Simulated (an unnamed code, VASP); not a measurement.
Two plane-wave programs on CsCl

Contents of INCAR:

```
PREC = Accurate
ENCUT = 500
EDIFF = 1E-6
ISMEAR = 0
SIGMA = 0.01
LREAL = F
LASPH = T
NELM = 120
ALGO = Normal
ISIF = 2
LWAVE = F
LCHARG = F
GGA = PS
NBANDS = 15
GGA_COMPAT = F
```

Contents of KPOINTS:

```
regular mesh
0
Gamma
  4 4 4
```

File POSCAR:

```
CsCl
1.0
    0.0000000000      3.9056403016      3.9056403016
    3.9056403016      0.0000000000      3.9056403016
    3.9056403016      3.9056403016      0.0000000000
Cs Cl
1 1
Direct
    0.0000000000      0.0000000000      0.0000000000
    0.2500000000      0.2500000000      0.2500000000
```

Input for the unnamed code:

```yaml
crystal:
  lattice:
    - [0.0, 3.9056403016, 3.9056403016]
    - [3.9056403016, 0.0, 3.9056403016]
    - [3.9056403016, 3.9056403016, 0.0]
  atoms:
    - { symbol: Cs, position: [0.0, 0.0, 0.0] }
    - { symbol: Cl, position: [0.25, 0.25, 0.25] }
kpoints:
  mp_grid: { grid: [4, 4, 4] }
hamiltonian:
  xc: pbesol
scf:
  occupations: { method: fixed }
output:
  optics:
    e_range: [2, 30]
    de: 0.2
    sigma: 0.05
    scissors: 0.6
    scheme: gaussian
    bands: { spectra_wanted_up_to: 30 }
```

Alike in both runs: task single point; functional PBEsol; k mesh 4 × 4 × 4; no spin polarisation.

|  | VASP | unnamed code |
| --- | --- | --- |
| version | VASP 6.6.1 | unnamed code |
| potentials or method | VASP PAW PBE potentials, release 64 (Cs_sv, Cl) | plane waves, PAW |
| plane-wave cutoff (eV) | 500 | 420 |
| occupations | gaussian, width 0.01 eV | fixed |
| valence electrons in the cell | 16 | 16 |

```tsv
	VASP	unnamed code	unnamed code less VASP
gap on the k mesh at the Fermi level (eV)	4.40	4.41	+0.003
```

VASP's potentials were made for PBE, not for PBEsol.

Spin-orbit coupling is off throughout.

Cost of the runs:

- unnamed code: 7.9 s of wall time on 4 threads of an Arm Neoverse V1, started by `dft run input.yaml --threads 4 --pin off --max-ram 3686MiB --backend cpu --events-out ev --progress --plain --runs-dir out`.

Each run was timed once on a shared host, so it is rough. A time includes anything else that the run computed. The unnamed code was a development build.
